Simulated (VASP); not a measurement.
# Ni2Ge (P6_3/mmc) in VASP: a series of runs, part 2 of 2

VASP 6.6.1. The steps go on from the part before.

## 3. Single point, PBEsol (strain +0.080 along x and y, +0.000 along z)

Input file INCAR:

```
PREC = Accurate
ENCUT = 600
EDIFF = 1E-6
ISMEAR = 0
SIGMA = 0.15
LREAL = False
LASPH = True
NELM = 120
ALGO = Normal
ISIF = 2
LWAVE = False
LCHARG = False
GGA = PS
NBANDS = 43
GGA_COMPAT = False
```

Input file KPOINTS:

```
Automatic mesh
0
Gamma
  12 12 10
```

Input file POSCAR:

```
Ni2Ge
1.0
    4.2897198653      0.0000000000      0.0000000000
   -2.1448599326      3.7150063785      0.0000000000
    0.0000000000      0.0000000000      5.0140594270
Ni Ge
4 2
Direct
    0.6666666667      0.3333333333      0.2500000000
    0.3333333333      0.6666666667      0.7500000000
    0.0000000000      0.0000000000      0.0000000000
    0.0000000000      0.0000000000      0.5000000000
    0.6666666667      0.3333333333      0.7500000000
    0.3333333333      0.6666666667      0.2500000000
```

Potentials or basis: VASP PAW PBE potentials, release 64 (Ni, Ge_d).

Command:

```bash
$ cat potpaw_PBE.64/Ni/POTCAR potpaw_PBE.64/Ge_d/POTCAR > POTCAR
$ mpirun -np 1 vasp_std > vasp.out
```

OUTCAR:

```text
PREC = Accurate
   ENCUT = 600
   EDIFF = 1E-6
   ISMEAR = 0
   LREAL = False
   LASPH = True
   NELM = 120
   ISIF = 2
   GGA = PS

 ion  position               nearest neighbor table
   1  0.667  0.333  0.250-   6 2.48   6 2.48   6 2.48   5 2.51   5 2.51   3 2.78   4 2.78   3 2.78
                             4 2.78   3 2.78   4 2.78
   2  0.333  0.667  0.750-   5 2.48   5 2.48   5 2.48   6 2.51   6 2.51   3 2.78   4 2.78   4 2.78
                             3 2.78   4 2.78   3 2.78
   3  0.000  0.000  0.000-   4 2.51   4 2.51   1 2.78   5 2.78   6 2.78   2 2.78   1 2.78   5 2.78
                             2 2.78   6 2.78   1 2.78   5 2.78   2 2.78   6 2.78
[... 1321 lines left out ...]
  Total      -12.8636228    -12.8636228     -5.8241254     -0.0000000     -0.0000000     -0.0000000
  in kB     -257.9264646   -257.9264646   -116.7786166     -0.0000000     -0.0000000     -0.0000000
  external PRESSURE =    -210.8771819 kB  Pullay stress =       0.0000000 kB

 VOLUME and BASIS-vectors are now :
 -----------------------------------------------------------------------------
  energy-cutoff  :      600.00
  volume of cell :       79.91
      direct lattice vectors                 reciprocal lattice vectors
     4.289719865  0.000000000  0.000000000     0.233115455  0.134589271  0.000000000
    -2.144859933  3.715006379  0.000000000     0.000000000  0.269178542  0.000000000
     0.000000000  0.000000000  5.014059427     0.000000000  0.000000000  0.199439200

 POSITION                                       TOTAL-FORCE (eV/Angst)
 -----------------------------------------------------------------------------------
      2.14486      1.23834      1.25351         0.000000     -0.000000      0.000000
     -0.00000      2.47667      3.76054        -0.000000      0.000000      0.000000
      0.00000      0.00000      0.00000        -0.000000     -0.000000      0.000000
      0.00000      0.00000      2.50703        -0.000000     -0.000000      0.000000
      2.14486      1.23834      3.76054         0.000000     -0.000000     -0.000000
     -0.00000      2.47667      1.25351        -0.000000     -0.000000      0.000000
 -----------------------------------------------------------------------------------
    total drift:                               -0.000000      0.000000      0.000000

  FREE ENERGIE OF THE ION-ELECTRON SYSTEM (eV)
  ---------------------------------------------------
  free  energy   TOTEN  =       -35.4109800444 eV

  energy  without entropy=      -35.3602861905  energy(sigma->0) =      -35.38563312
```

OSZICAR:

```text
N       E                     dE             d eps       ncg     rms          rms(c)
DAV:   1     0.630029875379E+03    0.63003E+03   -0.32425E+04 11161   0.405E+03
DAV:   2     0.722089675375E+02   -0.55782E+03   -0.53433E+03  9804   0.785E+02
DAV:   3    -0.332331347531E+02   -0.10544E+03   -0.10114E+03  9845   0.235E+02
DAV:   4    -0.395133402727E+02   -0.62802E+01   -0.62055E+01 11115   0.662E+01
DAV:   5    -0.396570295719E+02   -0.14369E+00   -0.14349E+00 11361   0.988E+00    0.193E+01
DAV:   6    -0.428149496121E+02   -0.31579E+01   -0.64232E+01 12073   0.895E+01    0.252E+01
DAV:   7    -0.354422259862E+02    0.73727E+01   -0.21207E+01 10699   0.666E+01    0.676E+00
DAV:   8    -0.360501989005E+02   -0.60797E+00   -0.51213E+00 11940   0.431E+01    0.958E+00
DAV:   9    -0.354213899874E+02    0.62881E+00   -0.12592E+00 12003   0.263E+01    0.157E+00
DAV:  10    -0.354157471511E+02    0.56428E-02   -0.31564E-01 10591   0.478E+00    0.652E-01
DAV:  11    -0.354109301878E+02    0.48170E-02   -0.16998E-02 12687   0.131E+00    0.170E-01
DAV:  12    -0.354110062311E+02   -0.76043E-04   -0.26934E-03 10160   0.475E-01    0.616E-02
DAV:  13    -0.354109916442E+02    0.14587E-04   -0.20293E-04 13562   0.158E-01    0.380E-02
DAV:  14    -0.354109803301E+02    0.11314E-04   -0.20511E-05 12171   0.481E-02    0.177E-02
DAV:  15    -0.354109800444E+02    0.28574E-06   -0.37834E-06  8631   0.220E-02
   1 F= -.35410980E+02 E0= -.35385633E+02  d E =-.506939E-01
```

stdout:

```text
POSCAR found type information on POSCAR NiGe
 POSCAR found :  2 types and       6 ions
 scaLAPACK will be used
 -----------------------------------------------------------------------------
|                                                                             |
|                                                                             |
|     You enforced a specific xc type in the INCAR file but a different       |
|     I HOPE YOU KNOW WHAT YOU ARE DOING!                                     |
|                                                                             |
 -----------------------------------------------------------------------------

 LDA part: xc-table for (Slater+PW92), standard interpolation
 POSCAR, INCAR and KPOINTS ok, starting setup
 FFT: planning ... GRIDC
 FFT: planning ... GRID_SOFT
 FFT: planning ... GRID
 WAVECAR not read
 entering main loop
```

Run time: 7.7 min. Hardware: 1 thread of Oxide Virtual Turin-like, shared host; peak memory 0.46 GiB.

What came out:

| Property | Result |
| --- | --- |
| Free energy | -35.4110 eV |
| Pressure | -21.1 GPa |
| Band gap on the k mesh | zero (bands 34 and 35 overlap by 1.78 eV) |

Caveat: the cell differs from its parent crystal (strain +0.080 along x and y, +0.000 along z); the stress differs along the axes, from -26 to -12 GPa; the PAW data sets were made with another functional, which shifts forces and pressure a little.
